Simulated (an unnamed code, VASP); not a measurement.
# One calculation of Cd, two programs

```
Cd
1.0
     0.00000    2.35195    2.01539
     2.35195    0.00000    2.01539
     2.35195    2.35195    0.00000
Cd
1
Direct
  0.00000 0.00000 0.00000
```

Alike in both runs: task single point; functional PBE; k mesh 18 × 18 × 18; occupations gaussian, width 0.15 eV; no spin polarisation.

|  | VASP | unnamed code |
| --- | --- | --- |
| version | VASP 6.6.1 | unnamed code |
| potentials or method | VASP PAW PBE potentials, release 64 (Cd) | scalar-relativistic, plane waves, PAW |
| plane-wave cutoff (eV) | 520 | 420 |
| valence electrons in the cell | 12 | 20 |

VASP gave:

- gap on the k mesh at the Fermi level (eV): none
- pressure (GPa): 1.7
- traceless stress, the component that is largest in VASP (GPa): 1.58

Question: Which values does the unnamed code return?

Answer: gap on the k mesh at the Fermi level (eV): none; pressure (GPa): 1.5; traceless stress, the component that is largest in VASP (GPa): 1.58.

A gap of «none» marks a metal or a gap that the smearing closes. VASP's potentials hold 12 valence electrons a cell and the unnamed code's 20, so a difference there can come from the potentials and not from the codes.

Time and hardware:

|  | VASP | unnamed code |
| --- | --- | --- |
| wall time | not given | 5.2 s |
| run on | 1 core | 1 thread |
| processor | AMD EPYC 7R13 | Arm Neoverse V2 |
| launch command | `mpirun -np 1 vasp_std > vasp.out` | `dft run input.yaml --threads 1 --pin off --max-ram 2048MiB --backend cpu --events-out ev --progress --plain --runs-dir out` |

Each run was timed once on a host shared with other jobs, which can slow it. A run may also have computed things that aren't shown. The unnamed code was a development build.
